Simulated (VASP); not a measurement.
# Hf2S (P4/nmm) in VASP: notebook, part 2 of 2

VASP 6.6.1. Earlier steps stand in the parts before.

**3. Relaxation of cell and atoms, PBE**

This run uses another cell than the first one, of 18.54 Å³/atom, 1.027 times its volume.

INCAR reads:

```
  PREC = Accurate
  ENCUT = 600
  EDIFF = 1E-6
  ISMEAR = 0
  SIGMA = 0.1
  LREAL = F
  LASPH = T
  NELM = 100
  ALGO = Normal
  ISIF = 3
  LWAVE = F
  LCHARG = F
  GGA = PE
  IBRION = 2
  NSW = 90
  EDIFFG = -0.04
```

KPOINTS reads:

```
regular mesh
0
Gamma
  4 4 4
```

POSCAR reads:

```
Hf2S
1.0
    4.1775117107      0.0000000000      0.0000000000
    0.0000000000      4.1775117107      0.0000000000
    0.0000000000      0.0000000000      6.3740540656
Hf S
4 2
Direct
    0.0000000000      0.0000000000      0.0000000000
    0.5000000000      0.5000000000      0.0000000000
    0.0000000000      0.5000000000      0.2700000000
    0.5000000000      0.0000000000      0.7300000000
    0.0000000000      0.5000000000      0.7000000000
    0.5000000000      0.0000000000      0.3000000000
```

Potentials or basis: VASP PAW PBE potentials, release 64 (Hf_pv, S).

Run with:

```bash
$ cat potpaw_PBE.64/Hf_pv/POTCAR potpaw_PBE.64/S/POTCAR > POTCAR
$ mpirun -np 1 vasp_std > vasp.out
```

OUTCAR:

```text
PREC = Accurate
   ENCUT = 600
   EDIFF = 1E-6
   ISMEAR = 0
   LREAL = F
   LASPH = T
   NELM = 100
   ISIF = 3
   GGA = PE
   IBRION = 2
   NSW = 90
   EDIFFG = -0.04

 ion  position               nearest neighbor table
   1  0.000  0.000  0.000-   3 2.71   4 2.71   3 2.71   4 2.71   5 2.83   5 2.83   6 2.83   6 2.83
                             2 2.95   2 2.95   2 2.95   2 2.95
   2  0.500  0.500  0.000-   3 2.71   4 2.71   4 2.71   3 2.71   5 2.83   6 2.83   6 2.83   5 2.83
                             1 2.95   1 2.95   1 2.95   1 2.95
   3  0.000  0.500  0.270-   1 2.71   2 2.71   1 2.71   2 2.71   5 2.74   6 2.96   6 2.96   6 2.96
                             6 2.96
   4  0.500  0.000  0.730-   1 2.71   2 2.71   2 2.71   1 2.71   6 2.74   5 2.96   5 2.96   5 2.96
                             5 2.96
   5  0.000  0.500  0.700-   3 2.74   2 2.83   1 2.83   1 2.83   2 2.83   4 2.96   4 2.96   4 2.96
                             4 2.96
   6  0.500  0.000  0.300-   4 2.74   2 2.83   1 2.83   2 2.83   1 2.83   3 2.96   3 2.96   3 2.96
[... 312 lines left out ...]

 number of electron      52.0000002 magnetization

------------------------ aborting loop because EDIFF is reached ----------------------------------------
[... 75 lines left out ...]
--------------------------------------- Ionic step       15  -------------------------------------------

 number of electron      52.0000002 magnetization

 Free energy of the ion-electron system (eV)
  ---------------------------------------------------
  ext. energy  EPLUGINS =         0.00000000
  ---------------------------------------------------
  free energy    TOTEN  =       -51.49705190 eV

  energy without entropy =      -51.47575489  energy(sigma->0) =      -51.48640339

 E-fermi :   7.2874     XC(G=0): -11.7394

 val. band max:        7.2610130363   @ k =   0.0000   0.0000   0.5000
 cond. band min:       7.3035570339   @ k =   0.2500   0.0000   0.0000
 fundamental gap:      0.0425439975
 Fermi energy:         7.2874327770

 k-point     1 :       0.0000    0.0000    0.0000
  band No.  band energies     occupation
      1     -24.1489      2.00000
      2     -24.1489      2.00000
      3     -24.0237      2.00000
      4     -24.0237      2.00000
      5     -23.9132      2.00000
      6     -23.8511      2.00000
[... 634 lines left out ...]
  FREE ENERGIE OF THE ION-ELECTRON SYSTEM (eV)
  ---------------------------------------------------
  free  energy   TOTEN  =       -51.4970518994 eV

  energy  without entropy=      -51.4757548891  energy(sigma->0) =      -51.48640339

 reached required accuracy - stopping structural energy minimisation
```

CONTCAR:

```text
Hf2S
   1.00000000000000
     3.8411769156460096    0.0000000000000000   -0.0000000000000000
     0.0000000000000000    3.8411769156460096    0.0000000000000000
     0.0000000000000000   -0.0000000000000000    7.2927380233491048
  Hf              S
     4     2
Direct
     1.0000000000000000    0.0000000000000000    0.0000000000000000
     0.5000000000000000    0.5000000000000000    0.0000000000000000
     1.0000000000000000    0.5000000000000000    0.3631706572786343
     0.5000000000000000    0.0000000000000000    0.6368293427213654
     0.0000000000000000    0.5000000000000000    0.7289202872783530
     0.5000000000000000    0.0000000000000000    0.2710797127216470

  0.00000000E+00  0.00000000E+00  0.00000000E+00
  0.00000000E+00  0.00000000E+00  0.00000000E+00
  0.00000000E+00  0.00000000E+00  0.00000000E+00
  0.00000000E+00  0.00000000E+00  0.00000000E+00
  0.00000000E+00  0.00000000E+00  0.00000000E+00
  0.00000000E+00  0.00000000E+00  0.00000000E+00
```

Run time: 11 min. Hardware: 1 thread of Intel Xeon 6975P-C, shared host; peak memory 0.29 GiB.

What came out:

| Quantity | Value |
| --- | --- |
| Free energy | -51.4971 eV |
| Relaxed volume | 17.93 Å³/atom |
| Relaxed cell | a = 3.841 Å, b = 3.841 Å, c = 7.293 Å, α = 90.00°, β = 90.00°, γ = 90.00° |
| Space group after relaxing (to 0.05 Å) | P4/nmm (No. 129) |
| Energy gained by relaxing | 862.5 meV/atom |
| Ionic steps | 15 |
| Pressure after relaxing | 0.0 GPa |
| Largest force after relaxing | 0.032 eV/Å |
| Band gap on the k mesh | zero (band 26 reaches 7.98 eV, above the bottom of band 27 at 6.63 eV) |

Forces on the atoms (eV/Å):
```
Hf   0.000  0.000  0.000
Hf   0.000  0.000  0.000
Hf   0.000  0.000  0.032
Hf   0.000  0.000 -0.032
S    0.000  0.000  0.022
S    0.000  0.000 -0.022
```

The path:
| step | energy change (eV) | largest force (eV/Å) | pressure (GPa) | volume (Å³) |
| --- | --- | --- | --- | --- |
| 1 | 0.0000 | 6.8681 | 16.43 | 111.24 |
| 2 | -2.3333 | 0.7243 | -14.88 | 144.32 |
| 3 | -2.8715 | 2.0162 | -8.74 | 133.48 |
| 4 | -2.8777 | 2.1979 | -7.86 | 132.28 |
| 5 | -4.1415 | 1.6078 | -5.39 | 119.78 |
| 6 | -4.7774 | 1.5575 | 3.18 | 107.01 |
| 7 | -5.0786 | 0.7019 | 1.17 | 106.57 |
| 8 | -5.0803 | 0.7685 | 1.15 | 106.62 |
| 9 | -5.1415 | 0.4331 | -1.26 | 108.82 |
| 10 | -5.1465 | 0.3006 | -2.15 | 109.77 |
| 11 | -5.1673 | 0.1057 | 0.62 | 107.19 |
| 12 | -5.1707 | 0.0726 | -0.16 | 107.87 |
| 13 | -5.1736 | 0.0727 | 0.00 | 107.59 |
| 14 | -5.1741 | 0.0751 | 0.14 | 107.41 |
| 15 | -5.1748 | 0.0322 | -0.04 | 107.60 |

Final structure:
```
Hf S
1.0
     3.84118    0.00000    0.00000
     0.00000    3.84118    0.00000
     0.00000    0.00000    7.29274
Hf S
4 2
Direct
  0.00000 0.00000 0.00000
  0.50000 0.50000 0.00000
  0.00000 0.50000 0.36317
  0.50000 0.00000 0.63683
  0.00000 0.50000 0.72892
  0.50000 0.00000 0.27108
```

Caveat: the k points lie up to 0.41 Å⁻¹ apart in the final cell; spin-orbit coupling is left out, which moves the levels of the heavy elements.
